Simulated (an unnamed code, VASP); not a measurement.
**Two plane-wave programs on HgTe**

```
Hg Te
1.0
     2.99252   -3.46693    0.00000
     2.99252    3.46693    0.00000
     0.00000    0.00000    5.79816
Hg Te
2 2
Direct
  0.65695 0.34305 0.25000
  0.34305 0.65695 0.75000
  0.21519 0.78481 0.25000
  0.78481 0.21519 0.75000
```

Alike in both runs: functional r2SCAN0; k mesh 4 × 4 × 3; occupations fermi-dirac, width 0.05 eV; no spin polarisation.

|  | VASP | unnamed code |
| --- | --- | --- |
| version | VASP 6.6.1 | unnamed code |
| potentials or method | VASP PAW PBE potentials, release 64 (Hg, Te) | unnamed-code PAW |
| plane-wave cutoff (eV) | 520 | 500 |
| valence electrons in the cell | 36 | 72 |
| task | single point | projected density of states |

VASP gave:

| Property | Result |
| --- | --- |
| gap on the k mesh at the Fermi level (eV) | none |
| pressure (GPa) | -2.4 |
| traceless stress, the component that is largest in VASP (GPa) | -1.01 |
| rms of the force components (eV/Å) | 0.048 |

Question: Estimate the unnamed code's values.

Answer: gap on the k mesh at the Fermi level (eV): none; pressure (GPa): -2.2; traceless stress, the component that is largest in VASP (GPa): -0.97; rms of the force components (eV/Å): 0.050.

VASP's potentials were made for PBE, not for r2SCAN0. Atom by atom the forces differ by 0.002 eV/Å (rms over components). A gap of «none» marks a metal or a gap that the smearing closes. With one functional, cell and mesh, what is left measures potentials, basis and numerics. VASP's potentials hold 36 valence electrons a cell and the unnamed code's 72, so a difference there can come from the potentials and not from the codes.

The k mesh is coarse, so the values compare programs but aren't converged. Neither program's run includes spin-orbit coupling.

How long it took:

|  | VASP | unnamed code |
| --- | --- | --- |
| wall time | not given | 226 s |
| run on | 4 cores (one MPI rank each) | 2 threads |
| processor | virtual AMD Turin | Arm Neoverse V2 |
| launch command | `mpirun -np 4 vasp_std > vasp.out` | `dft run input.yaml --threads 2 --pin off --max-ram 5632MiB --backend cpu --events-out ev --progress --plain --runs-dir out` |

Each run was timed once on a shared host, so it is rough. A time includes anything else that the run computed. The unnamed code was a development build. These times show the scale of the cost.
